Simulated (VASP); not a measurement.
# Be3C (Pm-3m) in VASP: a series of runs, part 2 of 2

VASP 6.6.1. Earlier steps stand in the parts before.

## 3. Single point, PBE

This run uses another cell than the first one, of 9.90 Å³/atom.

Contents of INCAR:

```
PREC = Accurate
ENCUT = 600
EDIFF = 1E-6
ISMEAR = 0
SIGMA = 0.1
LREAL = False
LASPH = True
NELM = 120
ALGO = Normal
ISIF = 2
LWAVE = False
LCHARG = False
GGA = PE
NBANDS = 13
GGA_COMPAT = False
```

Contents of KPOINTS:

```
Automatic mesh
0
Gamma
  14 14 14
```

Contents of POSCAR:

```
Be3C
1.0
    3.4089986209      0.0000000000      0.0000000000
    0.0000000000      3.4089986209      0.0000000000
    0.0000000000      0.0000000000      3.4089986209
Be C
3 1
Direct
    0.5000000000      0.0000000000      0.0000000000
    0.0000000000      0.5000000000      0.0000000000
    0.0000000000      0.0000000000      0.5000000000
    0.0000000000      0.0000000000      0.0000000000
```

Potentials or basis: VASP PAW PBE potentials, release 64 (Be, C).

On the command line:

```
$ cat potpaw_PBE.64/Be/POTCAR potpaw_PBE.64/C/POTCAR > POTCAR
$ mpirun -np 1 vasp_std > vasp.out
```

OUTCAR:

```text
PREC = Accurate
   ENCUT = 600
   EDIFF = 1E-6
   ISMEAR = 0
   LREAL = False
   LASPH = True
   NELM = 120
   ISIF = 2
   GGA = PE

 ion  position               nearest neighbor table
   1  0.500  0.000  0.000-   4 1.70   4 1.70
   2  0.000  0.500  0.000-   4 1.70   4 1.70
   3  0.000  0.000  0.500-   4 1.70   4 1.70
   4  0.000  0.000  0.000-   1 1.70   2 1.70   3 1.70   3 1.70   2 1.70   1 1.70

  LATTYP: Found a simple cubic cell.
 ALAT       =     3.4089986209

  Lattice vectors:

 A1 = (   3.4089986209,   0.0000000000,   0.0000000000)
 A2 = (   0.0000000000,   3.4089986209,   0.0000000000)
 A3 = (   0.0000000000,   0.0000000000,   3.4089986209)

Analysis of symmetry for initial positions (statically):
=====================================================================
 Subroutine PRICEL returns:
 Original cell was already a primitive cell.

 Routine SETGRP: Setting up the symmetry group for a
 simple cubic supercell.

 Subroutine GETGRP returns: Found 48 space group operations
 (whereof 48 operations were pure point group operations)
 out of a pool of 48 trial point group operations.

The static configuration has the point symmetry O_h .

Analysis of symmetry for dynamics (positions and initial velocities):
=====================================================================
 Subroutine PRICEL returns:
 Original cell was already a primitive cell.

 Routine SETGRP: Setting up the symmetry group for a
 simple cubic supercell.

 Subroutine GETGRP returns: Found 48 space group operations
 (whereof 48 operations were pure point group operations)
 out of a pool of 48 trial point group operations.

The dynamic configuration has the point symmetry O_h .

 Subroutine INISYM returns: Found 48 space group operations
 (whereof 48 operations are pure point group operations),
 and found     1 'primitive' translations

[... 130 lines left out ...]
 Gauss-broadening in eV      SIGMA  =   0.10
  energy-cutoff  :      600.00
  volume of cell :       39.62
 maximum number of plane-waves:      1357
 NGX is ok and might be reduce to    28

 number of electron      10.0000000 magnetization

 Free energy of the ion-electron system (eV)
  ---------------------------------------------------
  ext. energy  EPLUGINS =         0.00000000
  ---------------------------------------------------
  free energy    TOTEN  =       -19.15224648 eV

  energy without entropy =      -19.14838394  energy(sigma->0) =      -19.15031521

 E-fermi :   5.4133     XC(G=0):  -9.7140

 val. band max:        5.3941700713   @ k =   0.2857   0.0000   0.0000
 cond. band min:       5.4510070495   @ k =   0.2857   0.2143   0.0000
 fundamental gap:      0.0568369781
 Fermi energy:         5.4133367077

 k-point     1 :       0.0000    0.0000    0.0000
  band No.  band energies     occupation
      1      -9.0642      2.00000
      2      -0.9361      2.00000
      3      -0.9361      2.00000
      4      -0.9361      2.00000
      5       3.6574      2.00000
      6       9.0018      0.00000
      7       9.0018      0.00000
      8      11.8188      0.00000
      9      11.8188      0.00000
     10      11.8188      0.00000
     11      13.6309      0.00000
     12      13.6309      0.00000
     13      13.6309      0.00000
[... 354 lines left out ...]
  band No.  band energies     occupation
      1      -8.5696      2.00000
      2      -2.4744      2.00000
      3      -1.0833      2.00000
      4      -0.2098      2.00000
      5       5.0447      2.00000
      6       7.1308      0.00000
      7       8.7275      0.00000
      8       9.3977      0.00000
      9      11.2570      0.00000
     10      11.8459      0.00000
     11      12.9100      0.00000
     12      14.0514      0.00000
     13      15.5517      0.00000

 [... further k-points ...]

------------------------ aborting loop because EDIFF is reached ----------------------------------------

  FORCE on cell =-STRESS in cart. coord.  units (eV):
  Direction    XX          YY          ZZ          XY          YZ          ZX
  --------------------------------------------------------------------------------------
  -------------------------------------------------------------------------------------
  Total       -0.0010195     -0.0010195     -0.0010195      0.0000000      0.0000000      0.0000000
  in kB       -0.0412303     -0.0412303     -0.0412303      0.0000000      0.0000000      0.0000000
  external PRESSURE =      -0.0412303 kB  Pullay stress =       0.0000000 kB

 VOLUME and BASIS-vectors are now :
 -----------------------------------------------------------------------------
  energy-cutoff  :      600.00
  volume of cell :       39.62
      direct lattice vectors                 reciprocal lattice vectors
     3.408998621  0.000000000  0.000000000     0.293341274  0.000000000  0.000000000
     0.000000000  3.408998621  0.000000000     0.000000000  0.293341274  0.000000000
     0.000000000  0.000000000  3.408998621     0.000000000  0.000000000  0.293341274

 POSITION                                       TOTAL-FORCE (eV/Angst)
 -----------------------------------------------------------------------------------
      1.70450      0.00000      0.00000         0.000000      0.000000      0.000000
      0.00000      1.70450      0.00000         0.000000      0.000000      0.000000
      0.00000      0.00000      1.70450         0.000000      0.000000      0.000000
      0.00000      0.00000      0.00000         0.000000      0.000000      0.000000
 -----------------------------------------------------------------------------------
    total drift:                               -0.000000     -0.000000     -0.000000

  FREE ENERGIE OF THE ION-ELECTRON SYSTEM (eV)
  ---------------------------------------------------
  free  energy   TOTEN  =       -19.1522464841 eV

  energy  without entropy=      -19.1483839385  energy(sigma->0) =      -19.15031521
```

stdout:

```text
POSCAR found type information on POSCAR BeC
 POSCAR found :  2 types and       4 ions
 scaLAPACK will be used
 LDA part: xc-table for (Slater+PW92), standard interpolation
 POSCAR, INCAR and KPOINTS ok, starting setup
 FFT: planning ... GRIDC
 FFT: planning ... GRID_SOFT
 FFT: planning ... GRID
 WAVECAR not read
 entering main loop
```

Run time: 60 s. Hardware: 1 thread of Intel Xeon 8481C, shared host; peak memory 0.2 GiB.

What came out:

```
Free energy            : -19.1522 eV
Pressure               : 0.0 GPa
Band gap on the k mesh : zero (bands 5 and 6 overlap by 3.72 eV)
```

The gap in the log of VASP goes by the Fermi energy; the results here count the filled bands.